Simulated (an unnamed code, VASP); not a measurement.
**Cs in VASP and in the unnamed code**

```
Cs
1.0
     0.00000    3.80811    3.80811
     3.80811    0.00000    3.80811
     3.80811    3.80811    0.00000
Cs
1
Direct
  0.00000 0.00000 0.00000
```

Alike in both runs: task relaxation of cell and atoms; functional revPBE; k mesh 7 × 7 × 7; occupations fermi-dirac, width 0.1 eV; no spin polarisation.

|  | VASP | unnamed code |
| --- | --- | --- |
| version | VASP 6.6.1 | unnamed code |
| potentials or method | VASP PAW PBE potentials, release 64 (Cs_sv), cutoff 600 eV | plane waves (420 eV) with PAW, scalar-relativistic |
| valence electrons in the cell | 9 | 9 |

|  | VASP | unnamed code | unnamed code less VASP |
| --- | --- | --- | --- |
| relaxed volume (Å³/atom) | 128.49 | 128.75 | +0.252 |
| relaxed cell length with the largest relative difference (Å) | 5.664 | 5.668 | +0.0037 |

VASP's potentials were made for PBE, not for revPBE.

Neither program's run includes spin-orbit coupling. Noted on VASP's run: the volume moved by over 15 %.

Run times:

|  | VASP | unnamed code |
| --- | --- | --- |
| wall time | not given | 5.1 s |
| run on | 1 core | 2 threads |
| processor | Intel Xeon Platinum 8488C (Sapphire Rapids) | Arm Neoverse N1 |
| launch command | `mpirun -np 1 vasp_std > vasp.out` | not recorded |

Each time is that of a single run on a host shared with other jobs, which can slow it. The unnamed code's time covers its whole relaxation, of 5 steps. The unnamed code was a development build. These times show the scale of the cost.
